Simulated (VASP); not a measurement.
# Mg3ZrN3 (P4mm) in VASP: single point with PBE

Aim: the single point of Mg3ZrN3 with PBE.

Program: VASP 6.6.1. These are calculated values, not measurements. Logs are shortened: lines on timing, memory, paths and dates and some standing lists are left out, and cuts for length are marked.

### Step 1. The cell of the first run

It takes space group P4mm (No. 99, tetragonal). Conventional cell: a = 4.303 Å, b = 4.303 Å, c = 4.864 Å, α = 90.00°, β = 90.00°, γ = 90.00°. Mg (site symmetry 4mm) has 6 N at 2.16 to 2.51 Å within 2.9 Å. Mg (site symmetry 2mm) has 4 N at 2.14 to 2.72 Å within 2.8 Å. Zr (site symmetry 4mm) has 4 N at 2.17 Å within 2.9 Å. N (site symmetry 2mm) has 4 Mg at 2.14 to 2.72 Å and 2 Zr at 2.17 Å within 2.8 Å. Within 2.9 Å of N (site symmetry 4mm) lie 6 Mg at 2.16 to 2.51 Å.

The cell was generated, and may not be a known phase.

### Step 2. Single point, PBE

File INCAR:

```
PREC = Accurate
ENCUT = 600
EDIFF = 1E-6
ISMEAR = 0
SIGMA = 0.1
LREAL = False
LASPH = True
NELM = 120
ALGO = Normal
ISIF = 2
LWAVE = False
LCHARG = True
GGA = PE
LELF = True
LVHAR = True
NBANDS = 26
GGA_COMPAT = False
```

File KPOINTS:

```
Automatic mesh
0
Gamma
  4 4 4
```

File POSCAR:

```
Mg3ZrN3
1.0
    4.3030105447      0.0000000000      0.0000000000
    0.0000000000      4.3030105447      0.0000000000
    0.0000000000      0.0000000000      4.8641470692
Mg Zr N
3 1 3
Direct
    0.0000000000      0.0000000000      0.7373314841
    0.5000000000      0.0000000000      0.2689813570
    0.0000000000      0.5000000000      0.2689813570
    0.5000000000      0.5000000000      0.7729762561
    0.5000000000      0.0000000000      0.7088604774
    0.0000000000      0.5000000000      0.7088604774
    0.0000000000      0.0000000000      0.2204122509
```

Potentials or basis: VASP PAW PBE potentials, release 64 (Mg, Zr_sv, N).

On the command line:

```console
$ cat potpaw_PBE.64/Mg/POTCAR potpaw_PBE.64/Zr_sv/POTCAR potpaw_PBE.64/N/POTCAR > POTCAR
$ mpirun -np 1 vasp_std > vasp.out
```

OUTCAR:

```text
PREC = Accurate
   ENCUT = 600
   EDIFF = 1E-6
   ISMEAR = 0
   LREAL = False
   LASPH = True
   NELM = 120
   ISIF = 2
   GGA = PE

 ion  position               nearest neighbor table
   1  0.000  0.000  0.737-   5 2.16   6 2.16   6 2.16   5 2.16   7 2.35   7 2.51   4 3.05   4 3.05
                             4 3.05   4 3.05   2 3.13   3 3.13   3 3.13   2 3.13   3 3.36   2 3.36
   2  0.500  0.000  0.269-   5 2.14   7 2.16   7 2.16   3 3.04   3 3.04   3 3.04   3 3.04   1 3.13
                             1 3.13   4 3.23   4 3.23   4 3.26   4 3.26   1 3.36   1 3.36
   3  0.000  0.500  0.269-   6 2.14   7 2.16   7 2.16   2 3.04   2 3.04   2 3.04   2 3.04   1 3.13
                             1 3.13   4 3.23   4 3.23   4 3.26   4 3.26   1 3.36   1 3.36
   4  0.500  0.500  0.773-   5 2.17   6 2.17   5 2.17   6 2.17   1 3.05   1 3.05   1 3.05   1 3.05
                             2 3.23   3 3.23   2 3.23   3 3.23   2 3.26   2 3.26   3 3.26   3 3.26
   5  0.500  0.000  0.709-   2 2.14   1 2.16   1 2.16   4 2.17   4 2.17
   6  0.000  0.500  0.709-   3 2.14   1 2.16   1 2.16   4 2.17   4 2.17
   7  0.000  0.000  0.220-   2 2.16   3 2.16   3 2.16   2 2.16   1 2.35   1 2.51

  LATTYP: Found a simple tetragonal cell.
 ALAT       =     4.3030105447
 C/A-ratio  =     1.1304055657

  Lattice vectors:

 A1 = (   4.3030105447,   0.0000000000,   0.0000000000)
 A2 = (   0.0000000000,   4.3030105447,   0.0000000000)
 A3 = (   0.0000000000,   0.0000000000,   4.8641470692)

Analysis of symmetry for initial positions (statically):
=====================================================================
 Subroutine PRICEL returns:
 Original cell was already a primitive cell.

 Routine SETGRP: Setting up the symmetry group for a
 simple tetragonal supercell.

 Subroutine GETGRP returns: Found  8 space group operations
 (whereof  8 operations were pure point group operations)
 out of a pool of 16 trial point group operations.

The static configuration has the point symmetry C_4v.

Analysis of symmetry for dynamics (positions and initial velocities):
=====================================================================
 Subroutine PRICEL returns:
 Original cell was already a primitive cell.

 Routine SETGRP: Setting up the symmetry group for a
 simple tetragonal supercell.

 Subroutine GETGRP returns: Found  8 space group operations
 (whereof  8 operations were pure point group operations)
 out of a pool of 16 trial point group operations.

The dynamic configuration has the point symmetry C_4v.

 Subroutine INISYM returns: Found  8 space group operations
 (whereof  8 operations are pure point group operations),
 and found     1 'primitive' translations

----------------------------------------------------------------------------------------

                                     Primitive cell

  volume of cell :      90.0641

  direct lattice vectors                    reciprocal lattice vectors
     4.303010545  0.000000000  0.000000000     0.232395433  0.000000000  0.000000000
     0.000000000  4.303010545  0.000000000     0.000000000  0.232395433  0.000000000
     0.000000000  0.000000000  4.864147069     0.000000000  0.000000000  0.205585889

  length of vectors
     4.303010545  4.303010545  4.864147069     0.232395433  0.232395433  0.205585889

  position of ions in fractional coordinates (direct lattice)
     0.000000000  0.000000000  0.737331484
     0.500000000  0.000000000  0.268981357
     0.000000000  0.500000000  0.268981357
     0.500000000  0.500000000  0.772976256
     0.500000000  0.000000000  0.708860477
     0.000000000  0.500000000  0.708860477
     0.000000000  0.000000000  0.220412251

  ion indices of the primitive-cell ions
   primitive index   ion index
                 1           1
                 2           2
                 3           3
                 4           4
                 5           5
                 6           6
                 7           7

----------------------------------------------------------------------------------------

 KPOINTS: Automatic mesh

Automatic generation of k-mesh.
 Grid dimensions read from file:
 generate k-points for:    4    4    4

 Generating k-lattice:

  Cartesian coordinates                     Fractional coordinates (reciprocal lattice)
     0.058098858  0.000000000  0.000000000     0.250000000  0.000000000  0.000000000
     0.000000000  0.058098858  0.000000000     0.000000000  0.250000000  0.000000000
     0.000000000  0.000000000  0.051396472     0.000000000  0.000000000  0.250000000

  Length of vectors
     0.058098858  0.058098858  0.051396472

  Shift w.r.t. Gamma in fractional coordinates (k-lattice)
     0.000000000  0.000000000  0.000000000

 Subroutine IBZKPT returns following result:
 ===========================================

 Found     18 irreducible k-points:

 Following reciprocal coordinates:
            Coordinates               Weight
  0.000000  0.000000  0.000000      1.000000
  0.250000  0.000000  0.000000      4.000000
  0.500000  0.000000  0.000000      2.000000
  0.250000  0.250000  0.000000      4.000000
  0.500000  0.250000  0.000000      4.000000
  0.500000  0.500000  0.000000      1.000000
[... 10 lines left out ...]
  0.500000  0.250000  0.500000      4.000000
  0.500000  0.500000  0.500000      1.000000
   k-points           NKPTS =     18   k-points in BZ     NKDIM =     18   number of bands    NBANDS=     26
   number of dos      NEDOS =    301   number of ions     NIONS =      7
   total plane-waves  NPLWV =  51840
   dimension x,y,z NGX =    36 NGY =   36 NGZ =   40
   dimension x,y,z NGXF=    72 NGYF=   72 NGZF=   80
   ions per type =               3   1   3
   NGX,Y,Z   is equivalent  to a cutoff of  13.91, 13.91, 13.67 a.u.
   NGXF,Y,Z  is equivalent  to a cutoff of  27.82, 27.82, 27.34 a.u.
 SYSTEM =  unknown system
   PREC   = accura    normal or accurate (medium, high low for compatibility)
   ISTART =      0    job   : 0-new  1-cont  2-samecut
   ICHARG =      2    charge: 1-file 2-atom 10-const
   ISPIN  =      1    spin polarized calculation?
   LNONCOLLINEAR =      F non collinear calculations
   LSORBIT =      F    spin-orbit coupling
   LASPH  =      T    aspherical Exc in radial PAW
   ENCUT  =  600.0 eV  44.10 Ry    6.64 a.u.   8.59  8.59  9.71*2*pi/ulx,y,z
   NELM   =    120;   NELMIN=  2; NELMDL= -5     # of ELM steps
   EDIFF  = 0.1E-05   stopping-criterion for ELM
   LREAL  =      F    real-space projection
   EDIFFG = 0.1E-04   stopping-criterion for IOM
   NSW    =      0    number of steps for IOM
   IBRION =     -1    ionic relax: 0-MD 1-quasi-New 2-CG
   NFREE  =      0    steps in history (QN), initial steepest desc. (CG)
   ISIF   =      2    stress and relaxation
   ISYM   =      2    0-nonsym 1-usesym 2-fastsym
   POTIM  = 0.5000    time-step for ionic-motion
   TEBEG  =    0.0;   TEEND  =   0.0 temperature during run
   PSTRESS=    0.0 pullay stress
   NELECT =      33.0000    total number of electrons
   NUPDOWN=      -1.0000    fix difference up-down
   EMIN   =  10.00;   EMAX   =-10.00  energy-range for DOS
   EFERMI =   0.00;   METHOD = LEGACY
   ISMEAR =     0;   SIGMA  =   0.10  broadening in eV -4-tet -1-fermi 0-gaus
   EFERMI_NEDOS =   21; number of points for ismear=-14 and -15
   IALGO  =     38    algorithm
   IMIX   =      4    mixing-type and parameters
     AMIX     =   0.40;   BMIX     =  1.00
     AMIX_MAG =   1.60;   BMIX_MAG =  1.00
  volume/ion in A,a.u.               =      12.87        86.83
  Fermi-wavevector in a.u.,A,eV,Ry     =   1.171464  2.213746 18.671657  1.372328
  Thomas-Fermi vector in A             =   2.307907
   LORBIT       =      0    0 simple, 1 ext, 2 COOP (PROOUT), +10 PAW based schemes
   GGA     = PE    functional components
   LHFCALC =     F    Hartree Fock is set to
   AEXX    =    0.0000 exact exchange contribution
   IVDW    =     0    specifies the selected vdW correction
   LEPSILON=     F    determine dielectric tensor
   LRPA    =     F    only Hartree local field effects (RPA)
 non-spin polarized calculation
 Gauss-broadening in eV      SIGMA  =   0.10
  energy-cutoff  :      600.00
  volume of cell :       90.06
 maximum number of plane-waves:      3032
 NGX is ok and might be reduce to    36

 number of electron      32.9999996 magnetization

 Free energy of the ion-electron system (eV)
  ---------------------------------------------------
  ext. energy  EPLUGINS =         0.00000000
  ---------------------------------------------------
  free energy    TOTEN  =       -43.01804980 eV

  energy without entropy =      -43.00601307  energy(sigma->0) =      -43.01203143

 E-fermi :   5.0687     XC(G=0): -10.5541

 val. band max:        5.0303675882   @ k =   0.2500   0.0000   0.0000
 cond. band min:       5.1584002966   @ k =   0.2500   0.0000   0.2500
 fundamental gap:      0.1280327085
 Fermi energy:         5.0687153645

 k-point     1 :       0.0000    0.0000    0.0000
  band No.  band energies     occupation
      1     -43.3536      2.00000
      2     -21.5928      2.00000
      3     -21.4092      2.00000
      4     -21.4092      2.00000
      5      -8.8473      2.00000
      6      -7.7411      2.00000
[... 18 lines left out ...]
     25      11.7672      0.00000
     26      11.7672      0.00000

 k-point     2 :       0.2500    0.0000    0.0000
  band No.  band energies     occupation
      1     -43.3528      2.00000
      2     -21.5906      2.00000
      3     -21.4580      2.00000
      4     -21.4072      2.00000
      5      -8.5271      2.00000
      6      -7.6503      2.00000
[... 18 lines left out ...]
     25      12.2525      0.00000
[... 434 lines left out ...]
     25      12.5738      0.00000
     26      12.9606      0.00000

 k-point    18 :       0.5000    0.5000    0.5000
  band No.  band energies     occupation
      1     -43.3504      2.00000
      2     -21.5894      2.00000
      3     -21.4980      2.00000
      4     -21.4980      2.00000
      5      -7.1335      2.00000
      6      -7.1287      2.00000
[... 18 lines left out ...]
     25      12.7324      0.00000
     26      12.7324      0.00000

------------------------ aborting loop because EDIFF is reached ----------------------------------------

  FORCE on cell =-STRESS in cart. coord.  units (eV):
  Direction    XX          YY          ZZ          XY          YZ          ZX
  --------------------------------------------------------------------------------------
  -------------------------------------------------------------------------------------
  Total       -0.2840157     -0.2840157      0.1297957      0.0000000     -0.0000000      0.0000000
  in kB       -5.0524428     -5.0524428      2.3089752      0.0000000     -0.0000000      0.0000000
  external PRESSURE =      -2.5986368 kB  Pullay stress =       0.0000000 kB

 VOLUME and BASIS-vectors are now :
 -----------------------------------------------------------------------------
  energy-cutoff  :      600.00
  volume of cell :       90.06
      direct lattice vectors                 reciprocal lattice vectors
     4.303010545  0.000000000  0.000000000     0.232395433  0.000000000  0.000000000
     0.000000000  4.303010545  0.000000000     0.000000000  0.232395433  0.000000000
     0.000000000  0.000000000  4.864147069     0.000000000  0.000000000  0.205585889

 POSITION                                       TOTAL-FORCE (eV/Angst)
 -----------------------------------------------------------------------------------
      0.00000      0.00000      3.58649        -0.000000      0.000000      0.012992
      2.15151      0.00000      1.30836        -0.000000      0.000000      0.013947
      0.00000      2.15151      1.30836        -0.000000      0.000000      0.013947
      2.15151      2.15151      3.75987        -0.000000      0.000000     -0.368276
      2.15151      0.00000      3.44800         0.000000     -0.000000      0.155615
      0.00000      2.15151      3.44800        -0.000000      0.000000      0.155615
      0.00000      0.00000      1.07212        -0.000000      0.000000      0.016159
 -----------------------------------------------------------------------------------
    total drift:                                0.000000      0.000000     -0.000144

  FREE ENERGIE OF THE ION-ELECTRON SYSTEM (eV)
  ---------------------------------------------------
  free  energy   TOTEN  =       -43.0180497979 eV

  energy  without entropy=      -43.0060130706  energy(sigma->0) =      -43.01203143
```

Wall time 57 s (1 thread of Intel Xeon (Emerald Rapids), shared host); peak memory 0.24 GiB.

What came out:

- Free energy: -43.0180 eV
- Pressure: -0.3 GPa
- Largest force: 0.368 eV/Å
- Band gap on the k mesh: zero (an odd number of electrons rules out a gap without spin polarisation)

Forces on the atoms (eV/Å):
```
Mg   0.000  0.000  0.013
Mg   0.000  0.000  0.014
Mg   0.000  0.000  0.014
Zr   0.000  0.000 -0.368
N    0.000  0.000  0.156
N    0.000  0.000  0.156
N    0.000  0.000  0.016
```

Stress tensor (GPa, compression positive):
```
-0.51  0.00  0.00
 0.00 -0.51  0.00
 0.00  0.00  0.23
```

Levels at points of the mesh, in eV from the Fermi level:
| k point | band 13 | band 14 | band 15 | band 16 | band 17 | band 18 | band 19 | band 20 |
| --- | --- | --- | --- | --- | --- | --- | --- | --- |
| (0.00, 0.00, 0.00) | -1.29 | -1.29 | -0.40 | -0.40 | 0.15 | 1.61 | 2.14 | 2.14 |
| (0.50, 0.00, 0.00) | -2.35 | -1.37 | -1.09 | -0.44 | 0.22 | 2.08 | 2.27 | 4.27 |
| (0.50, 0.50, 0.00) | -2.68 | -2.68 | -1.64 | -1.63 | -0.22 | 3.68 | 3.68 | 4.82 |
| (0.00, 0.00, 0.50) | -1.97 | -1.81 | -0.46 | -0.46 | 0.37 | 1.70 | 2.20 | 2.21 |
| (0.50, 0.00, 0.50) | -1.82 | -1.42 | -0.88 | -0.29 | 1.30 | 1.59 | 1.69 | 3.35 |
| (0.50, 0.50, 0.50) | -0.80 | -0.80 | -0.59 | -0.47 | -0.22 | 1.36 | 3.52 | 3.52 |

Caveat: the k points lie up to 0.37 Å⁻¹ apart, too coarse for converged energies and pressures of a metal; an odd number of electrons without spin polarisation forces a metal; a magnetic or distorted state may lie lower.

The gap in the log of VASP goes by the Fermi energy; the results here count the filled bands.